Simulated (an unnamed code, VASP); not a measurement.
# Fe5Co3: VASP beside the unnamed code

```xyz
8
Lattice="-2.8951 2.8951 2.8951 2.8951 -2.8951 2.8951 2.8951 2.8951 -2.8951" Properties=species:S:1:pos:R:3 pbc="T T T"
Fe    0.0000    0.0000    0.0000
Fe    1.4475    1.4475   -1.4475
Fe    1.4475   -1.4475    1.4475
Fe   -1.4475    1.4475    1.4475
Fe    1.4475    1.4475    1.4475
Co    2.8951    0.0000    0.0000
Co    0.0000    0.0000    2.8951
Co    0.0000    2.8951    0.0000
```

Alike in both runs: task single point; functional PBEsol; k mesh 10 × 10 × 10; occupations gaussian, width 0.1 eV; collinear spin.

|  | VASP | unnamed code |
| --- | --- | --- |
| version | VASP 6.6.1 | unnamed code |
| potentials or method | VASP PAW PBE potentials, release 64 (Fe, Co) | scalar-relativistic, plane waves, PAW |
| plane-wave cutoff (eV) | 520 | 420 |
| valence electrons in the cell | 67 | 131 |

|  | VASP | unnamed code | unnamed code less VASP |
| --- | --- | --- | --- |
| gap on the k mesh at the Fermi level (eV) | none | none | - |
| pressure (GPa) | -17.4 | -17.2 | +0.12 |
| net moment per atom (μB) | 2.33 | 2.33 | +0.003 |
| size of the moment on the site where the two differ most (μB) | 1.75 | 1.82 | +0.069 |

VASP's potentials were made for PBE, not for PBEsol. Site moments also hang on the region over which each program counts them. A gap of «none» marks a metal or a gap that the smearing closes. VASP's potentials hold 67 valence electrons a cell and the unnamed code's 131, so a difference there can come from the potentials and not from the codes.

Run times:

|  | VASP | unnamed code |
| --- | --- | --- |
| wall time | not given | 47 s |
| run on | 1 core | 2 threads |
| processor | virtual AMD Turin | Intel Xeon Platinum 8375C (Ice Lake) |
| launch command | `mpirun -np 1 vasp_std > vasp.out` | `dft run input.yaml --threads 2 --pin off --max-ram 5120MiB --backend cpu --events-out ev --progress --plain --runs-dir out` |

Each time is that of a single run on a shared host, so it is rough. A run may also have computed things that aren't shown. The unnamed code was a development build. These times show the scale of the cost.
